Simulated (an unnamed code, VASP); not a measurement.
**Te in VASP and in the unnamed code**

Contents of INCAR:

```
  ALGO = Normal
  EDIFF = 1E-8
  ENCUT = 520
  ISIF = 2
  ISMEAR = -1
  LASPH = T
  LCHARG = F
  LEFG = T
  LREAL = F
  LWAVE = F
  NBANDS = 16
  NELM = 60
  PREC = Accurate
  SIGMA = 0.08
```

Contents of KPOINTS:

```
k-points
0
Gamma
  9 9 6
```

File POSCAR:

```
Te
1.0
    4.4579994587      0.0000000000      0.0000000000
   -2.2289997294      3.8607407813      0.0000000000
    0.0000000000      0.0000000000      5.9250000000
Te
3
Direct
    0.7450000000      0.0000000000      0.3333333333
    0.0000000000      0.7450000000      0.6666666667
    0.2550000000      0.2550000000      0.0000000000
```

Input for the unnamed code:

```yaml
crystal:
  lattice:
    - [4.4579994587, 0.0, 0.0]
    - [-2.2289997294, 3.8607407813, 0.0]
    - [0.0, 0.0, 5.925]
  atoms:
    - { symbol: Te, position: [0.745, 0.0, 0.3333333333] }
    - { symbol: Te, position: [0.0, 0.745, 0.6666666667] }
    - { symbol: Te, position: [0.255, 0.255, 0.0] }
kpoints:
  mp_grid: { grid: [9, 9, 6] }
  band_path:
    path:
      - [0.0, 0.0, 0.0]
      - [0.5, 0.0, 0.0]
      - [0.3333333333, 0.3333333333, 0.0]
      - [0.0, 0.0, 0.0]
      - [0.0, 0.0, 0.5]
      - [0.5, 0.0, 0.5]
      - [0.3333333333, 0.3333333333, 0.5]
      - [0.0, 0.0, 0.5]
      - [0.5, 0.0, 0.5]
    npoints: 8
scf:
  occupations: { method: fermi_dirac, width: 0.08 }
hamiltonian:
  xc: lda
  pseudopotentials: { kind: all_electron, datasets: crystal }
output:
  forces: true
  stress: true
  eigenvalues: true
  efg: { contact_densities: true }
```

Alike in both runs: task electric field gradients; functional LDA; k mesh 9 × 9 × 6; occupations fermi-dirac, width 0.08 eV; no spin polarisation.

|  | VASP | unnamed code |
| --- | --- | --- |
| version | VASP 6.6.1 | unnamed code |
| potentials or method | VASP PAW LDA potentials, release 64 (Te), cutoff 520 eV | all-electron PAW with datasets made for the crystal, scalar-relativistic |

|  | VASP | unnamed code | unnamed code less VASP |
| --- | --- | --- | --- |
| pressure (GPa) | -0.2 | -0.3 | -0.14 |
| traceless stress, the component that is largest in VASP (GPa) | 0.48 | 0.38 | -0.093 |
| rms of the force components (eV/Å) | 0.301 | 0.277 | -0.0241 |
| size of Vzz on the site where it differs most (V/Å²) | 556.4 | 582.6 | +26.13 |

LDA's correlation is that of Perdew and Zunger in VASP and of Perdew and Wang (1992) in the unnamed code. Atom by atom the forces differ by 0.024 eV/Å (rms over components). The unnamed code ran all-electron here, and VASP with PAW potentials.

Spin-orbit coupling is off throughout.

Run times:

- unnamed code: 13 s of wall time on 1 thread of an Intel Xeon 6975P-C (Granite Rapids), started by `dft run input.yaml --threads 1 --pin off --max-ram 4096MiB --backend cpu --events-out ev --progress --plain --runs-dir out`.

Each run was timed once on a host shared with other jobs, which can slow it. A run may also have computed things that aren't shown. The unnamed code was a development build.
